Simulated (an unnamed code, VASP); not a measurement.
**InGaAs2 in VASP and in the unnamed code**

```
In Ga As
1.0
     1.97280    1.13900    6.80856
    -1.97280    1.13900    6.80856
     0.00000   -2.27799    6.80856
In Ga As
1 1 2
Direct
  0.62435 0.62435 0.62435
  0.12499 0.12499 0.12499
  0.00527 0.00527 0.00527
  0.49539 0.49539 0.49539
```

Alike in both runs: task single point; functional PBEsol; k mesh 12 × 12 × 12; occupations gaussian, width 0.15 eV; no spin polarisation.

|  | VASP | unnamed code |
| --- | --- | --- |
| version | VASP 6.6.1 | unnamed code |
| potentials or method | VASP PAW PBE potentials, release 64 (In_d, Ga_d, As) | scalar-relativistic, plane waves, PAW |
| plane-wave cutoff (eV) | 500 | 420 |
| valence electrons in the cell | 36 | 56 |

```tsv
	VASP	unnamed code	unnamed code less VASP
gap on the k mesh at the Fermi level (eV)	none	none	-
pressure (GPa)	8.4	8.2	-0.16
traceless stress, the component that is largest in VASP (GPa)	-5.62	-5.59	+0.026
rms of the force components (eV/Å)	0.373	0.371	-0.0021
```

VASP's potentials were made for PBE, not for PBEsol, and the unnamed code warns of the same on its side. Atom by atom the forces differ by 0.002 eV/Å (rms over components). A gap of «none» marks a metal or a gap that the smearing closes. VASP's potentials hold 36 valence electrons a cell and the unnamed code's 56, so a difference there can come from the potentials and not from the codes.

How long it took:

|  | VASP | unnamed code |
| --- | --- | --- |
| wall time | not given | 51 s |
| run on | 1 core | 2 threads |
| processor | virtual AMD Turin | Arm Neoverse N1 |
| launch command | `mpirun -np 1 vasp_std > vasp.out` | `dft run input.yaml --threads 2 --pin off --max-ram 4096MiB --backend cpu --events-out ev --progress --plain --runs-dir out` |

Each time is that of a single run on a shared host, so it is rough. A run may also have computed things that aren't shown. The unnamed code was a development build. These times show the scale of the cost.
